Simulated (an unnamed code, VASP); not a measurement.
## One calculation of TiAl, two programs

```
Ti Al
1.0
     3.15647    0.00000    0.00000
     0.00000    3.15647    0.00789
     0.00000    0.00789    3.15647
Ti Al
1 1
Direct
  0.00000 0.00000 0.00000
  0.50000 0.50000 0.50000
```

Change from the starting cell: strain +0.0050 x Voigt [0, 0, 0, 1, 0, 0], atoms carried along.

Alike in both runs: task single point; functional PBEsol; k mesh 20 × 20 × 20; occupations gaussian, width 0.15 eV; no spin polarisation.

|  | VASP | unnamed code |
| --- | --- | --- |
| version | VASP 6.6.1 | unnamed code |
| potentials or method | VASP PAW PBE potentials, release 64 (Ti_sv, Al) | scalar-relativistic, plane waves, PAW |
| plane-wave cutoff (eV) | 520 | 420 |
| valence electrons in the cell | 15 | 15 |

```csv
,VASP,unnamed code,unnamed code less VASP
gap on the k mesh at the Fermi level (eV),none,none,-
pressure (GPa),0.1,0.0,-0.05
"traceless stress, the component that is largest in VASP (GPa)",-0.37,-0.37,+0.001
```

VASP's potentials were made for PBE, not for PBEsol. A gap of «none» marks a metal or a gap that the smearing closes.

How long it took:

|  | VASP | unnamed code |
| --- | --- | --- |
| wall time | not given | 10 s |
| run on | 1 core | 1 thread |
| processor | Intel Xeon Platinum 8488C (Sapphire Rapids) | AMD EPYC 9R45 (Zen 5) |
| launch command | `mpirun -np 1 vasp_std > vasp.out` | `dft run input.yaml --threads 1 --pin off --max-ram 2560MiB --backend cpu --events-out ev --progress --plain --runs-dir out` |

Each run was timed once on a shared host, so it is rough. A time includes anything else that the run computed. The unnamed code was a development build. These times show the scale of the cost.
